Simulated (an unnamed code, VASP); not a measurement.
# MgMnV4O12 in VASP and in the unnamed code

```xyz
18
Lattice="4.9669 0.0000 0.0000 -0.0226 5.2998 0.0000 -0.1121 -0.8455 7.6846" Properties=species:S:1:pos:R:3 pbc="T T T"
Mg    2.4291    4.6863    2.1813
Mn   -0.0309    1.9612    2.2203
V    -0.0991    4.3844    7.5867
V     2.4014    2.3498    4.1045
V    -0.0288   -0.3605    4.0933
V     2.4127    1.7137    7.6020
O     1.3621    0.8949    3.1906
O     0.4545   -0.4899    5.6999
O     1.5067    4.4663    0.3800
O     0.8879    3.4439    3.1468
O     3.9092    3.0837    7.1532
O     1.8690    2.2234    5.6846
O     3.2036    2.7548    1.6166
O     0.9844    1.8130    0.3423
O     3.8340    1.3147    4.0519
O     3.3314    0.4181    7.0847
O     4.2877    0.1961    1.6410
O     3.2613    3.9690    3.9798
```

Alike in both runs: task electric field gradients; functional PBE; k mesh 5 × 4 × 3; occupations fermi-dirac, width 0.02 eV; collinear spin.

|  | VASP | unnamed code |
| --- | --- | --- |
| version | VASP 6.6.1 | unnamed code |
| potentials or method | VASP PAW PBE potentials, release 64 (Mg, Mn_pv, V_sv, O) | plane-wave PAW, scalar-relativistic |
| plane-wave cutoff (eV) | 520 | 420 |
| valence electrons in the cell | 139 | 149 |

VASP gave:

```
pressure (GPa)                                                : -5.3
traceless stress, the component that is largest in VASP (GPa) : 0.45
rms of the force components (eV/Å)                            : 0.384
net moment per atom (μB)                                      : 0.28
size of the moment on the site where the two differ most (μB) : 3.62
size of Vzz on the site where it differs most (V/Å²)          : 41.7
```

Question: Estimate the unnamed code's values.

Answer: Pressure (GPa): -6.0; traceless stress, the component that is largest in VASP (GPa): 0.49; rms of the force components (eV/Å): 0.460; net moment per atom (μB): 0.28; size of the moment on the site where the two differ most (μB): 3.22; size of Vzz on the site where it differs most (V/Å²): 54.3.

Site moments also hang on the region over which each program counts them. Atom by atom the forces differ by 0.086 eV/Å (rms over components). VASP's potentials hold 139 valence electrons a cell and the unnamed code's 149, so a difference there can come from the potentials and not from the codes.

Cost of the runs:

- unnamed code: 7.6 min of wall time on 2 threads of an Intel Xeon at 2.5 GHz (Skylake/Cascade Lake), started by `dft run input.yaml --threads 2 --pin off --max-ram 5120MiB --backend cpu --events-out ev --progress --plain --runs-dir out`.

Each run was timed once on a shared host, so it is rough. A time includes anything else that the run computed. The unnamed code was a development build. These times show the scale of the cost.
